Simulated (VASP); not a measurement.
# Li7NbO6 (R3) in VASP: further runs

The runs below take Li7NbO6 through single point, with r2SCAN.

All numbers are computed with VASP 6.6.1; they aren't measurements. Logs are shortened: lines on timing, memory, paths and dates and some standing lists are left out, and cuts for length are marked.

## (1) The cell of the first run

It takes space group R3 (No. 146, trigonal). Conventional cell: a = 5.610 Å, b = 5.610 Å, c = 14.774 Å, α = 90.00°, β = 90.00°, γ = 120.00°. Within 2.8 Å of Li (site symmetry 1) lie 4 O at 1.90 to 2.04 Å and 4 Li at 2.41 to 2.62 Å and 1 Nb at 2.74 Å. Li (site symmetry 1) has 4 O at 1.97 to 2.02 Å and 4 Li at 2.41 to 2.53 Å within 2.6 Å. Li (site symmetry 3) has 6 O at 2.08 to 2.45 Å and 6 Li at 2.46 to 2.62 Å within 2.8 Å. Within 2.6 Å of Nb (site symmetry 3) lie 6 O at 1.99 to 2.05 Å. O (site symmetry 1) has 5 Li at 1.97 to 2.08 Å and 1 Nb at 2.05 Å within 2.6 Å. O (site symmetry 1) has 5 Li at 1.90 to 2.45 Å and 1 Nb at 1.99 Å within 2.5 Å.

## (2) Single point, r2SCAN

POSCAR reads:

```
Li7NbO6
1.0
    2.8051687724      1.6195649459      4.9247496334
   -2.8051687724      1.6195649459      4.9247496334
    0.0000000000     -3.2391298917      4.9247496334
Li Nb O
7 1 6
Direct
    0.4992556631      0.7254500873      0.1188249595
    0.2313155464      0.9313759630      0.4911745404
    0.9313759630      0.4911745404      0.2313155464
    0.6500342017      0.6500342017      0.6500342017
    0.1188249595      0.4992556631      0.7254500873
    0.7254500873      0.1188249595      0.4992556631
    0.4911745404      0.2313155464      0.9313759630
    0.0016888304      0.0016888304      0.0016888304
    0.6446589938      0.8827753163      0.2299964718
    0.0719712871      0.7999820054      0.3724141337
    0.7999820054      0.3724141337      0.0719712871
    0.2299964718      0.6446589938      0.8827753163
    0.8827753163      0.2299964718      0.6446589938
    0.3724141337      0.0719712871      0.7999820054
```

INCAR.step1 reads:

```
PREC = Accurate
ENCUT = 520
ISMEAR = 0
SIGMA = 0.02
LREAL = F
LASPH = T
NELM = 80
NBANDS = 48
GGA = PE
ALGO = Normal
EDIFF = 1E-4
LWAVE = T
LCHARG = F
```

INCAR.step2 reads:

```
PREC = Accurate
ENCUT = 520
EDIFF = 1E-6
ISMEAR = 0
SIGMA = 0.02
LREAL = F
LASPH = T
NELM = 80
ALGO = Normal
ISIF = 2
LWAVE = F
LCHARG = F
METAGGA = R2SCAN
LMIXTAU = T
NBANDS = 48
ISTART = 1
```

KPOINTS reads:

```
regular mesh
0
Gamma
  6 6 6
```

Potentials or basis: VASP PAW PBE potentials, release 64 (Li_sv, Nb_sv, O).

Run with:

```sh
cat potpaw_PBE.64/Li_sv/POTCAR potpaw_PBE.64/Nb_sv/POTCAR potpaw_PBE.64/O/POTCAR > POTCAR
cp INCAR.step1 INCAR
mpirun -np 1 vasp_std > vasp.out
cp INCAR.step2 INCAR
mpirun -np 1 vasp_std > vasp.out
```

OUTCAR:

```text
PREC = Accurate
   ENCUT = 520
   EDIFF = 1E-6
   ISMEAR = 0
   LREAL = F
   LASPH = T
   NELM = 80
   ISIF = 2
   METAGGA = R2SCAN
   ISTART = 1

 ion  position               nearest neighbor table
   1  0.499  0.725  0.119-  11 1.90  14 1.98  10 2.04   9 2.04   2 2.41   3 2.41   7 2.53   8 2.74

   2  0.231  0.931  0.491-  13 1.97  12 1.98   9 2.00  10 2.02   1 2.41   5 2.41   4 2.46   6 2.53
                             8 2.71
   3  0.931  0.491  0.231-  12 1.97   9 1.98  13 2.00  11 2.02   6 2.41   1 2.41   4 2.46   5 2.53
                             8 2.71
   4  0.650  0.650  0.650-   9 2.08  13 2.08  12 2.08   3 2.46   2 2.46   7 2.46
   5  0.119  0.499  0.725-  10 1.90  11 1.98  14 2.04  12 2.04   7 2.41   2 2.41   3 2.53   8 2.74

   6  0.725  0.119  0.499-  14 1.90  10 1.98  11 2.04  13 2.04   3 2.41   7 2.41   2 2.53   8 2.74

   7  0.491  0.231  0.931-   9 1.97  13 1.98  12 2.00  14 2.02   5 2.41   6 2.41   4 2.46   1 2.53
                             8 2.71
   8  0.002  0.002  0.002-  10 1.99  11 1.99  14 1.99  13 2.05  12 2.05   9 2.05   2 2.71   7 2.71
                             3 2.71   6 2.74   1 2.74   5 2.74
   9  0.645  0.883  0.230-   7 1.97   3 1.98   2 2.00   1 2.04   8 2.05   4 2.08
  10  0.072  0.800  0.372-   5 1.90   6 1.98   8 1.99   2 2.02   1 2.04
  11  0.800  0.372  0.072-   1 1.90   5 1.98   8 1.99   3 2.02   6 2.04
  12  0.230  0.645  0.883-   3 1.97   2 1.98   7 2.00   5 2.04   8 2.05   4 2.08
  13  0.883  0.230  0.645-   2 1.97   7 1.98   3 2.00   6 2.04   8 2.05   4 2.08
  14  0.372  0.072  0.800-   6 1.90   1 1.98   8 1.99   7 2.02   5 2.04

  LATTYP: Found a trigonal (rhomboedric) cell.
 ALAT       =     5.8944992499
 COS(alpha) =     0.5470459435

  Lattice vectors:

 A1 = (   2.8051687724,   1.6195649459,   4.9247496334)
 A2 = (  -2.8051687724,   1.6195649459,   4.9247496334)
 A3 = (   0.0000000000,  -3.2391298917,   4.9247496334)

Analysis of symmetry for initial positions (statically):
=====================================================================
 Subroutine PRICEL returns:
 Original cell was already a primitive cell.

 Routine SETGRP: Setting up the symmetry group for a
 trigonal (rhombohedral) supercell.

 Subroutine GETGRP returns: Found  3 space group operations
 (whereof  3 operations were pure point group operations)
 out of a pool of 12 trial point group operations.

The static configuration has the point symmetry C_3 .

Analysis of symmetry for dynamics (positions and initial velocities):
=====================================================================
 Subroutine PRICEL returns:
 Original cell was already a primitive cell.

 Routine SETGRP: Setting up the symmetry group for a
 trigonal (rhombohedral) supercell.
[... 149 lines left out ...]
     AMIX_MAG =   1.60;   BMIX_MAG =  1.00
  volume/ion in A,a.u.               =       9.59        64.71
  Fermi-wavevector in a.u.,A,eV,Ry     =   1.317680  2.490054 23.623528  1.736280
  Thomas-Fermi vector in A             =   2.447704
   LORBIT       =      0    0 simple, 1 ext, 2 COOP (PROOUT), +10 PAW based schemes
   METAGGA = R2SCAN    functional components
   LHFCALC =     F    Hartree Fock is set to
   AEXX    =    0.0000 exact exchange contribution
   IVDW    =     0    specifies the selected vdW correction
   LEPSILON=     F    determine dielectric tensor
   LRPA    =     F    only Hartree local field effects (RPA)
 non-spin polarized calculation
 Gauss-broadening in eV      SIGMA  =   0.02
  energy-cutoff  :      520.00
  volume of cell :      134.24
 maximum number of plane-waves:      3638
 NGX is ok and might be reduce to    48

 number of electron      70.0000003 magnetization

 Free energy of the ion-electron system (eV)
  ---------------------------------------------------
  ext. energy  EPLUGINS =         0.00000000
  ---------------------------------------------------
  free energy    TOTEN  =      -110.41345454 eV

  energy without entropy =     -110.41345454  energy(sigma->0) =     -110.41345454

 E-fermi :   1.8171     XC(G=0): -10.4261

 val. band max:        1.5967783109   @ k =   0.0000   0.0000   0.0000
 cond. band min:       5.8037704430   @ k =   0.5000  -0.0000   0.0000
 fundamental gap:      4.2069921321
 Fermi energy:         1.8170768164

 k-point     1 :       0.0000    0.0000    0.0000
  band No.  band energies     occupation
      1     -54.4833      2.00000
      2     -43.0545      2.00000
      3     -42.6230      2.00000
      4     -42.5870      2.00000
      5     -42.5870      2.00000
      6     -42.4603      2.00000
[... 1189 lines left out ...]
     46      12.7158      0.00000
     47      13.4863      0.00000

 [... further k-points ...]

 [bands above 47 left out]

------------------------ aborting loop because EDIFF is reached ----------------------------------------

  FORCE on cell =-STRESS in cart. coord.  units (eV):
  Direction    XX          YY          ZZ          XY          YZ          ZX
  --------------------------------------------------------------------------------------
  -------------------------------------------------------------------------------------
  Total       -3.9964307     -3.9964307     -3.9574285     -0.0000584     -0.0000000      0.0000000
  in kB      -47.6968937    -47.6968937    -47.2314074     -0.0006964     -0.0000000      0.0000000
  external PRESSURE =     -47.5417316 kB  Pullay stress =       0.0000000 kB

 VOLUME and BASIS-vectors are now :
 -----------------------------------------------------------------------------
  energy-cutoff  :      520.00
  volume of cell :      134.24
      direct lattice vectors                 reciprocal lattice vectors
     2.805168772  1.619564946  4.924749633     0.178242395  0.102908295  0.067685336
    -2.805168772  1.619564946  4.924749633    -0.178242395  0.102908295  0.067685336
     0.000000000 -3.239129892  4.924749633     0.000000000 -0.205816589  0.067685336

 POSITION                                       TOTAL-FORCE (eV/Angst)
 -----------------------------------------------------------------------------------
     -0.63451      1.59860      6.61655        -0.015331     -0.013526      0.023440
     -1.96379      0.29208      8.14488         0.010704      0.007213     -0.012921
      1.23484      1.55465      8.14488         0.000894     -0.012876     -0.012921
      0.00000      0.00000      9.60377         0.000000      0.000000      0.033512
     -1.06717     -1.34881      6.61655         0.019379     -0.006514      0.023440
      1.70169     -0.24980      6.61655        -0.004048      0.020040      0.023440
      0.72895     -1.84673      8.14488        -0.011598      0.005663     -0.012921
      0.00000      0.00000      0.02495         0.000000     -0.000000     -0.011991
     -0.66796      1.72879      8.65491        -0.000898     -0.017973     -0.028874
     -2.04219      0.20589      6.12820         0.002233     -0.022534      0.011181
      1.19940      1.66565      6.12820        -0.020631      0.009333      0.011181
     -1.16320     -1.44286      8.65491         0.016014      0.008209     -0.028874
      1.83115     -0.28593      8.65491        -0.015116      0.009764     -0.028874
      0.84279     -1.87153      6.12820         0.018398      0.013201      0.011181
 -----------------------------------------------------------------------------------
    total drift:                                0.000000      0.000000      0.115807

  FREE ENERGIE OF THE ION-ELECTRON SYSTEM (eV)
  ---------------------------------------------------
  free  energy   TOTEN  =      -110.4134545412 eV

  energy  without entropy=     -110.4134545412  energy(sigma->0) =     -110.41345454
```

OUTCAR.step1:

```text
PREC = Accurate
   ENCUT = 520
   ISMEAR = 0
   LREAL = F
[... 1479 lines left out ...]
      1.19940      1.66565      6.12820        -0.149141     -0.013726      0.054838
     -1.16320     -1.44286      8.65491         0.135408     -0.002499     -0.051140
      1.83115     -0.28593      8.65491        -0.065540      0.118517     -0.051140
      0.84279     -1.87153      6.12820         0.062684      0.136023      0.054838
 -----------------------------------------------------------------------------------
    total drift:                                0.000000      0.000000     -0.003381

  FREE ENERGIE OF THE ION-ELECTRON SYSTEM (eV)
  ---------------------------------------------------
  free  energy   TOTEN  =       -83.7656737530 eV

  energy  without entropy=      -83.7656737530  energy(sigma->0) =      -83.76567375
```

Wall time 27 min (1 thread of Intel Xeon Platinum 8488C (Sapphire Rapids), shared host); peak memory 0.49 GiB.

Results:

| Property | Result |
| --- | --- |
| Free energy | -110.4135 eV |
| Largest force | 0.034 eV/Å |
| Band gap on the k mesh | 4.21 eV (least direct gap 4.40 eV) |

Forces on the atoms (eV/Å):
```
Li  -0.015 -0.014  0.023
Li   0.011  0.007 -0.013
Li   0.001 -0.013 -0.013
Li   0.000  0.000  0.034
Li   0.019 -0.007  0.023
Li  -0.004  0.020  0.023
Li  -0.012  0.006 -0.013
Nb   0.000  0.000 -0.012
O   -0.001 -0.018 -0.029
O    0.002 -0.023  0.011
O   -0.021  0.009  0.011
O    0.016  0.008 -0.029
O   -0.015  0.010 -0.029
O    0.018  0.013  0.011
```

Levels at points of the mesh, in eV from the valence-band top:
```tsv
k point	band 32	band 33	band 34	band 35	band 36	band 37	band 38	band 39
(0.00, 0.00, 0.00)	-0.34	-0.22	-0.22	0.00	4.45	4.51	4.51	6.30
(0.50, 0.00, 0.00)	-0.44	-0.31	-0.27	-0.23	4.21	4.47	4.68	7.18
(0.50, 0.50, 0.00)	-0.46	-0.39	-0.24	-0.19	4.26	4.38	4.80	7.10
(0.50, 0.50, 0.50)	-0.38	-0.38	-0.18	-0.18	4.63	4.63	4.66	7.72
```

Caveat: the cutoff is under 1.25 times the usual one of these potentials, so pressure, stress and relaxed cells hold a basis-set (Pulay) error; the PAW data sets were made with another functional, which shifts forces and pressure a little. A k mesh can miss the band edges.

## (3) Single point, r2SCAN (9.69 Å³/atom)

This run uses another cell than the first one, of 9.69 Å³/atom.

POSCAR reads:

```
Li7NbO6
1.0
    2.8164028894      1.6260509663      4.9373940432
   -2.8164028894      1.6260509663      4.9373940432
    0.0000000000     -3.2521019327      4.9373940432
Li Nb O
7 1 6
Direct
    0.4999907005      0.7253184469      0.1182894713
    0.2304349797      0.9315302647      0.4918261918
    0.9315302647      0.4918261918      0.2304349797
    0.6489405079      0.6489405079      0.6489405079
    0.1182894713      0.4999907005      0.7253184469
    0.7253184469      0.1182894713      0.4999907005
    0.4918261918      0.2304349797      0.9315302647
    0.0019954370      0.0019954370      0.0019954370
    0.6458188763      0.8826762835      0.2294267628
    0.0725652612      0.8006847675      0.3714200490
    0.8006847675      0.3714200490      0.0725652612
    0.2294267628      0.6458188763      0.8826762835
    0.8826762835      0.2294267628      0.6458188763
    0.3714200490      0.0725652612      0.8006847675
```

INCAR.step1 reads:

```
SYSTEM = Li7NbO6
PREC = Accurate ; ENCUT = 520
ISMEAR = 0 ; SIGMA = 0.02
LREAL = .False. ; LASPH = .True.
NELM = 60 ; NBANDS = 48
GGA = PE ; ALGO = Normal
EDIFF = 1E-4 ; LWAVE = .True.
LCHARG = .False.
```

INCAR.step2 reads:

```
SYSTEM = Li7NbO6
PREC = Accurate ; ENCUT = 520
EDIFF = 1E-7 ; ISMEAR = 0
SIGMA = 0.02 ; LREAL = .False.
LASPH = .True. ; NELM = 60
ALGO = Normal ; ISIF = 2
LWAVE = .False. ; LCHARG = .False.
METAGGA = R2SCAN ; LMIXTAU = .True.
NBANDS = 48 ; ISTART = 1
```

KPOINTS reads:

```
regular mesh
0
Gamma
  6 6 6
  0 0 0
```

Potentials or basis: VASP PAW PBE potentials, release 64 (Li_sv, Nb_sv, O).

Run with:

```sh
cat potpaw_PBE.64/Li_sv/POTCAR potpaw_PBE.64/Nb_sv/POTCAR potpaw_PBE.64/O/POTCAR > POTCAR
cp INCAR.step1 INCAR
mpirun -np 1 vasp_std > vasp.out
cp INCAR.step2 INCAR
mpirun -np 1 vasp_std > vasp.out
```

Run time: 26 min. Hardware: 1 thread of Intel Xeon Platinum 8488C (Sapphire Rapids), shared host; peak memory 0.47 GiB.

The run converged. Its results:

- Free energy: -110.3704 eV
- Largest force: 0.045 eV/Å
- Band gap on the k mesh: 4.20 eV (least direct gap 4.38 eV)

Forces on the atoms (eV/Å):
```
Li   0.002  0.003  0.012
Li  -0.002  0.013 -0.010
Li   0.012 -0.004 -0.010
Li   0.000  0.000  0.045
Li  -0.003  0.001  0.012
Li   0.001 -0.003  0.012
Li  -0.010 -0.008 -0.010
Nb   0.000  0.000 -0.009
O    0.006 -0.026 -0.024
O   -0.006 -0.020  0.009
O   -0.014  0.015  0.009
O    0.020  0.019 -0.024
O   -0.026  0.008 -0.024
O    0.020  0.005  0.009
```

Levels at points of the mesh, in eV from the valence-band top:
| k point | band 33 | band 34 | band 35 | band 36 | band 37 | band 38 |
| --- | --- | --- | --- | --- | --- | --- |
| (0.00, 0.00, 0.00) | -0.21 | -0.21 | 0.00 | 4.44 | 4.49 | 4.49 |
| (0.50, 0.00, 0.00) | -0.30 | -0.27 | -0.22 | 4.20 | 4.46 | 4.66 |
| (0.50, 0.50, 0.00) | -0.38 | -0.23 | -0.18 | 4.24 | 4.37 | 4.78 |
| (0.50, 0.50, 0.50) | -0.37 | -0.17 | -0.17 | 4.62 | 4.62 | 4.64 |

Caveat: the cutoff is under 1.25 times the usual one of these potentials, so pressure, stress and relaxed cells hold a basis-set (Pulay) error; the PAW data sets were made with another functional, which shifts forces and pressure a little. A k mesh can miss the band edges.
